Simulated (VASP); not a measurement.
# FeO (Wuestite) (R-3m) in VASP: a series of runs

Runs on FeO (Wuestite). Level: PBEsol. Tasks: single point.

Program: VASP 6.6.1. These are calculated values, not measurements. Logs are shortened: lines on timing, memory, paths and dates and some standing lists are left out, and cuts for length are marked.

**1. The cell of the first run**

It takes space group R-3m (No. 166, trigonal). The conventional cell has a = 3.038 Å, b = 3.038 Å, c = 7.559 Å, α = 90.00°, β = 90.00°, γ = 120.00°. Within 2.9 Å of Fe (site symmetry -3m) lie 6 O at 2.16 Å. O (site symmetry -3m) has 6 Fe at 2.16 Å within 2.9 Å.

**2. Single point, PBEsol**

The input, INCAR:

```
PREC     = Accurate       # precision mode
ENCUT    = 520            # plane-wave cutoff, eV
EDIFF    = 1E-6           # SCF threshold, eV
ISMEAR   = -1             # smearing method
SIGMA    = 0.05           # smearing width, eV
LREAL    = F              # projectors in reciprocal space
LASPH    = T              # aspherical terms in the spheres
NELM     = 60             # most SCF steps
ALGO     = Normal         # electronic algorithm
ISIF     = 2              # what is computed and relaxed
LWAVE    = F              # write WAVECAR
LCHARG   = T              # write CHGCAR
GGA      = PS             # functional
LELF     = T              # ELF
LVHAR    = T            
NBANDS   = 14             # bands
```

The input, KPOINTS:

```
Automatic mesh
0
Gamma
  11 11 11
```

The input, POSCAR:

```
FeO
1.0
    1.5188209023      0.8768916568      2.5195772846
   -1.5188209023      0.8768916568      2.5195772846
    0.0000000000     -1.7537833136      2.5195772846
Fe O
1 1
Direct
    0.0000000000      0.0000000000      0.0000000000
    0.5000000000      0.5000000000      0.5000000000
```

Potentials or basis: VASP PAW PBE potentials, release 64 (Fe, O).

On the command line:

```bash
cat potpaw_PBE.64/Fe/POTCAR potpaw_PBE.64/O/POTCAR > POTCAR
mpirun -np 1 vasp_std > vasp.out
```

OUTCAR:

```text
PREC = Accurate
   ENCUT = 520
   EDIFF = 1E-6
   ISMEAR = -1
   LREAL = F
   LASPH = T
   NELM = 60
   ISIF = 2
   GGA = PS

 ion  position               nearest neighbor table
   1  0.000  0.000  0.000-   2 2.16   2 2.16   2 2.16   2 2.16   2 2.16   2 2.16
   2  0.500  0.500  0.500-   1 2.16   1 2.16   1 2.16   1 2.16   1 2.16   1 2.16

  LATTYP: Found a trigonal (rhomboedric) cell.
 ALAT       =     3.0698575869
 COS(alpha) =     0.5104391626

  Lattice vectors:

 A1 = (   1.5188209023,   0.8768916568,   2.5195772846)
 A2 = (  -1.5188209023,   0.8768916568,   2.5195772846)
 A3 = (   0.0000000000,  -1.7537833136,   2.5195772846)

Analysis of symmetry for initial positions (statically):
=====================================================================
 Subroutine PRICEL returns:
 Original cell was already a primitive cell.

 Routine SETGRP: Setting up the symmetry group for a
 trigonal (rhombohedral) supercell.

 Subroutine GETGRP returns: Found 12 space group operations
 (whereof 12 operations were pure point group operations)
 out of a pool of 12 trial point group operations.

The static configuration has the point symmetry D_3d.

Analysis of symmetry for dynamics (positions and initial velocities):
=====================================================================
 Subroutine PRICEL returns:
 Original cell was already a primitive cell.

 Routine SETGRP: Setting up the symmetry group for a
 trigonal (rhombohedral) supercell.

 Subroutine GETGRP returns: Found 12 space group operations
 (whereof 12 operations were pure point group operations)
 out of a pool of 12 trial point group operations.

The dynamic configuration has the point symmetry D_3d.

 Subroutine INISYM returns: Found 12 space group operations
 (whereof 12 operations are pure point group operations),
 and found     1 'primitive' translations

----------------------------------------------------------------------------------------

                                     Primitive cell

  volume of cell :      20.1341

  direct lattice vectors                    reciprocal lattice vectors
     1.518820902  0.876891657  2.519577285     0.329202738  0.190065290  0.132297324
    -1.518820902  0.876891657  2.519577285    -0.329202738  0.190065290  0.132297324
     0.000000000 -1.753783314  2.519577285     0.000000000 -0.380130579  0.132297324

  length of vectors
     3.069857587  3.069857587  3.069857587     0.402494521  0.402494521  0.402494521

  position of ions in fractional coordinates (direct lattice)
     0.000000000  0.000000000  0.000000000
     0.500000000  0.500000000  0.500000000

  ion indices of the primitive-cell ions
   primitive index   ion index
                 1           1
                 2           2

----------------------------------------------------------------------------------------

 KPOINTS: Automatic mesh

Automatic generation of k-mesh.
 Grid dimensions read from file:
 generate k-points for:   11   11   11

 Generating k-lattice:

  Cartesian coordinates                     Fractional coordinates (reciprocal lattice)
     0.029927522  0.017278663  0.012027029     0.090909091 -0.000000000  0.000000000
    -0.029927522  0.017278663  0.012027029    -0.000000000  0.090909091  0.000000000
     0.000000000 -0.034557325  0.012027029     0.000000000  0.000000000  0.090909091

  Length of vectors
     0.036590411  0.036590411  0.036590411

  Shift w.r.t. Gamma in fractional coordinates (k-lattice)
     0.000000000  0.000000000  0.000000000

 Subroutine IBZKPT returns following result:
 ===========================================

 Found    146 irreducible k-points:

 Following reciprocal coordinates:
            Coordinates               Weight
  0.000000  0.000000  0.000000      1.000000
  0.090909  0.000000 -0.000000      6.000000
  0.181818  0.000000 -0.000000      6.000000
  0.272727  0.000000  0.000000      6.000000
  0.363636  0.000000  0.000000      6.000000
  0.454545  0.000000 -0.000000      6.000000
[... 16 lines left out ...]
 -0.272727  0.181818  0.000000     12.000000
 -0.181818  0.181818  0.000000      6.000000
 [... further k-points ...]
   k-points           NKPTS =    146   k-points in BZ     NKDIM =    146   number of bands    NBANDS=     14
   number of dos      NEDOS =    301   number of ions     NIONS =      2
   total plane-waves  NPLWV =  13824
   dimension x,y,z NGX =    24 NGY =   24 NGZ =   24
   dimension x,y,z NGXF=    48 NGYF=   48 NGZF=   48
   ions per type =               1   1
   NGX,Y,Z   is equivalent  to a cutoff of  13.00, 13.00, 13.00 a.u.
   NGXF,Y,Z  is equivalent  to a cutoff of  25.99, 25.99, 25.99 a.u.
 SYSTEM =  unknown system
   PREC   = accura    normal or accurate (medium, high low for compatibility)
   ISTART =      0    job   : 0-new  1-cont  2-samecut
   ICHARG =      2    charge: 1-file 2-atom 10-const
   ISPIN  =      1    spin polarized calculation?
   LNONCOLLINEAR =      F non collinear calculations
   LSORBIT =      F    spin-orbit coupling
   LASPH  =      T    aspherical Exc in radial PAW
   ENCUT  =  520.0 eV  38.22 Ry    6.18 a.u.   5.71  5.71  5.71*2*pi/ulx,y,z
   NELM   =     60;   NELMIN=  2; NELMDL= -5     # of ELM steps
   EDIFF  = 0.1E-05   stopping-criterion for ELM
   LREAL  =      F    real-space projection
   EDIFFG = 0.1E-04   stopping-criterion for IOM
   NSW    =      0    number of steps for IOM
   IBRION =     -1    ionic relax: 0-MD 1-quasi-New 2-CG
   NFREE  =      0    steps in history (QN), initial steepest desc. (CG)
   ISIF   =      2    stress and relaxation
   ISYM   =      2    0-nonsym 1-usesym 2-fastsym
   POTIM  = 0.5000    time-step for ionic-motion
   TEBEG  =    0.0;   TEEND  =   0.0 temperature during run
   PSTRESS=    0.0 pullay stress
   NELECT =      14.0000    total number of electrons
   NUPDOWN=      -1.0000    fix difference up-down
   EMIN   =  10.00;   EMAX   =-10.00  energy-range for DOS
   EFERMI =   0.00;   METHOD = LEGACY
   ISMEAR =    -1;   SIGMA  =   0.05  broadening in eV -4-tet -1-fermi 0-gaus
   EFERMI_NEDOS =   21; number of points for ismear=-14 and -15
   IALGO  =     38    algorithm
   IMIX   =      4    mixing-type and parameters
     AMIX     =   0.40;   BMIX     =  1.00
     AMIX_MAG =   1.60;   BMIX_MAG =  1.00
  volume/ion in A,a.u.               =      10.07        67.94
  Fermi-wavevector in a.u.,A,eV,Ry     =   1.450353  2.740770 28.620176  2.103524
  Thomas-Fermi vector in A             =   2.567975
   LORBIT       =      0    0 simple, 1 ext, 2 COOP (PROOUT), +10 PAW based schemes
   GGA     = PS    functional components
   LHFCALC =     F    Hartree Fock is set to
   AEXX    =    0.0000 exact exchange contribution
   IVDW    =     0    specifies the selected vdW correction
   LEPSILON=     F    determine dielectric tensor
   LRPA    =     F    only Hartree local field effects (RPA)
 non-spin polarized calculation
  energy-cutoff  :      520.00
  volume of cell :       20.13
 maximum number of plane-waves:       556
   NGX = 11   NGY = 11   NGZ = 11

 number of electron      13.9999999 magnetization

 Free energy of the ion-electron system (eV)
  ---------------------------------------------------
  ext. energy  EPLUGINS =         0.00000000
  ---------------------------------------------------
  free energy    TOTEN  =       -14.40967621 eV

  energy without entropy =      -14.34042698  energy(sigma->0) =      -14.37505160

 E-fermi :   5.3006     XC(G=0): -12.4461

 val. band max:        5.2999318436   @ k =  -0.4545   0.4545   0.0909
 cond. band min:       5.3012172360   @ k =  -0.4545   0.3636   0.1818
 fundamental gap:      0.0012853924
 Fermi energy:         5.3005554503

 k-point     1 :       0.0000    0.0000    0.0000
  band No.  band energies     occupation
      1     -15.0426      2.00000
      2       1.6348      2.00000
      3       1.7283      2.00000
      4       1.7283      2.00000
      5       3.9835      2.00000
      6       4.0650      2.00000
      7       4.0650      2.00000
      8       4.4069      2.00000
      9       4.4069      2.00000
     10       6.1858      0.00000
     11      21.3077      0.00000
     12      23.0749      0.00000
     13      23.4706      0.00000
     14      23.4706      0.00000

 k-point     2 :       0.0909    0.0000   -0.0000
  band No.  band energies     occupation
      1     -14.9644      2.00000
      2       1.1370      2.00000
      3       1.3824      2.00000
      4       1.4640      2.00000
      5       4.0766      2.00000
      6       4.1487      2.00000
      7       4.1711      2.00000
      8       4.6955      1.99999
      9       4.7005      1.99999
     10       6.7125      0.00000
     11      20.1907      0.00000
     12      22.8692      0.00000
     13      23.2050      0.00000
     14      23.8260      0.00000

 k-point     3 :       0.1818    0.0000   -0.0000
  band No.  band energies     occupation
      1     -14.7476      2.00000
      2      -0.0220      2.00000
      3       0.8416      2.00000
      4       0.9271      2.00000
      5       4.2887      2.00000
      6       4.3518      2.00000
      7       4.3663      2.00000
      8       5.3448      0.58416
      9       5.3465      0.57039
     10       7.8439      0.00000
     11      18.2670      0.00000
     12      21.8922      0.00000
     13      22.1719      0.00000
     14      24.2935      0.00000
[... 324 lines left out ...]
 k-point    23 :      -0.2727    0.1818    0.0000
  band No.  band energies     occupation
      1     -14.1220      2.00000
      2      -1.8029      2.00000
      3      -0.1234      2.00000
      4      -0.0578      2.00000
      5       4.6682      1.99999
      6       4.7912      1.99992
      7       5.1047      1.96098
      8       5.4787      0.05519
      9       6.8917      0.00000
     10      10.7786      0.00000
     11      15.6083      0.00000
     12      17.0657      0.00000
     13      20.1559      0.00000
     14      25.3509      0.00000

 k-point    24 :      -0.1818    0.1818    0.0000
  band No.  band energies     occupation
      1     -14.3682      2.00000
      2      -1.2529      2.00000
      3       0.1369      2.00000
      4       0.4165      2.00000
      5       4.4496      2.00000
      6       4.6842      1.99999
      7       4.8480      1.99977
      8       5.1802      1.83465
      9       6.5628      0.00000
     10       9.6958      0.00000
     11      16.8261      0.00000
     12      18.0880      0.00000
     13      21.2060      0.00000
     14      24.3498      0.00000

 [... further k-points ...]
[... 5 lines left out ...]
  --------------------------------------------------------------------------------------
  -------------------------------------------------------------------------------------
  Total       -4.2935513     -4.2935513     -4.2044924      0.0000000      0.0000000     -0.0000000
  in kB     -341.6613105   -341.6613105   -334.5744062      0.0000000      0.0000000     -0.0000000
  external PRESSURE =    -339.2990091 kB  Pullay stress =       0.0000000 kB

 VOLUME and BASIS-vectors are now :
 -----------------------------------------------------------------------------
  energy-cutoff  :      520.00
  volume of cell :       20.13
      direct lattice vectors                 reciprocal lattice vectors
     1.518820902  0.876891657  2.519577285     0.329202738  0.190065290  0.132297324
    -1.518820902  0.876891657  2.519577285    -0.329202738  0.190065290  0.132297324
     0.000000000 -1.753783314  2.519577285     0.000000000 -0.380130579  0.132297324

 POSITION                                       TOTAL-FORCE (eV/Angst)
 -----------------------------------------------------------------------------------
      0.00000      0.00000      0.00000        -0.000000     -0.000000     -0.000000
      0.00000      0.00000      3.77937         0.000000      0.000000      0.000000
 -----------------------------------------------------------------------------------
    total drift:                               -0.000000      0.000000     -0.000000

  FREE ENERGIE OF THE ION-ELECTRON SYSTEM (eV)
  ---------------------------------------------------
  free  energy   TOTEN  =       -14.4096762123 eV

  energy  without entropy=      -14.3404269821  energy(sigma->0) =      -14.37505160
```

Wall time 14 s (1 thread of Intel Xeon 6975P-C (Granite Rapids), shared host); peak memory 0.17 GiB.

Results:

```yaml
Free_energy: -14.4097 eV
Pressure: -33.9 GPa
Band_gap_on_the_k_mesh: zero (band 7 reaches 5.35 eV, above the bottom of band 8 at 4.41 eV)
```

Levels at points of the mesh, in eV from the Fermi level:
```csv
k point,band 4,band 5,band 6,band 7,band 8,band 9,band 10,band 11
"(0.00, 0.00, 0.00)",-3.57,-1.32,-1.24,-1.24,-0.89,-0.89,0.89,16.01
```

Caveat: the PAW data sets were made with another functional, which shifts forces and pressure a little; the run has no spin polarisation; semilocal functionals often make such compounds metallic where correlation or magnetic order opens a gap, which also shifts bond lengths.

**3. Single point, PBEsol, collinear spin, ferromagnetic start**

The input, INCAR:

```
PREC = Accurate
ENCUT = 520
EDIFF = 1E-7
ISMEAR = -1
SIGMA = 0.05
LREAL = False
LASPH = True
NELM = 150
ALGO = Normal
ISIF = 2
LWAVE = False
LCHARG = False
ISPIN = 2
MAGMOM = -2.68 0
LORBIT = 11
LMAXMIX = 4
GGA = PS
NBANDS = 18
```

KPOINTS is that of step 2.

POSCAR is that of step 2.

Potentials or basis: VASP PAW PBE potentials, release 64 (Fe, O).

On the command line:

```bash
cat potpaw_PBE.64/Fe/POTCAR potpaw_PBE.64/O/POTCAR > POTCAR
mpirun -np 1 vasp_std > vasp.out
```

It took 35 s on 1 thread of Intel Xeon 6975P-C (Granite Rapids), shared host; peak memory 0.21 GiB.

It converged, with:

```
Free energy                                           : -15.8378 eV
Pressure                                              : -9.2 GPa
Band gap on the k mesh                                : zero (filled and empty bands overlap)
Net moment                                            : -4.00 μB per cell
Site moments                                          : Fe -3.61; O -0.30 μB
Valence electrons inside the program's atomic spheres : Fe 6.73; O 4.96
```

Stress tensor (GPa, compression positive):
```
-8.90  0.00  0.00
 0.00 -8.90  0.00
 0.00  0.00 -9.92
```

Levels at points of the mesh, in eV from the Fermi level:
Spin up:
```csv
k point,band 3,band 4,band 5,band 6,band 7,band 8
"(0.00, 0.00, 0.00)",-3.19,-3.19,-0.79,-0.71,-0.71,0.12
```
Spin down:
| k point | band 6 | band 7 | band 8 | band 9 | band 10 | band 11 | band 12 | band 13 |
| --- | --- | --- | --- | --- | --- | --- | --- | --- |
| (0.00, 0.00, 0.00) | -3.78 | -3.78 | -3.66 | -3.66 | -0.04 | 15.21 | 16.55 | 16.96 |

Caveat: the PAW data sets were made with another functional, which shifts forces and pressure a little; a cell with one magnetic atom can't hold antiferromagnetic order, which such compounds often take; semilocal functionals often make such compounds metallic where correlation or magnetic order opens a gap, which also shifts bond lengths. With open d or f shells a metallic result of PBEsol can be an artefact of self-interaction; +U or a hybrid may open a gap.
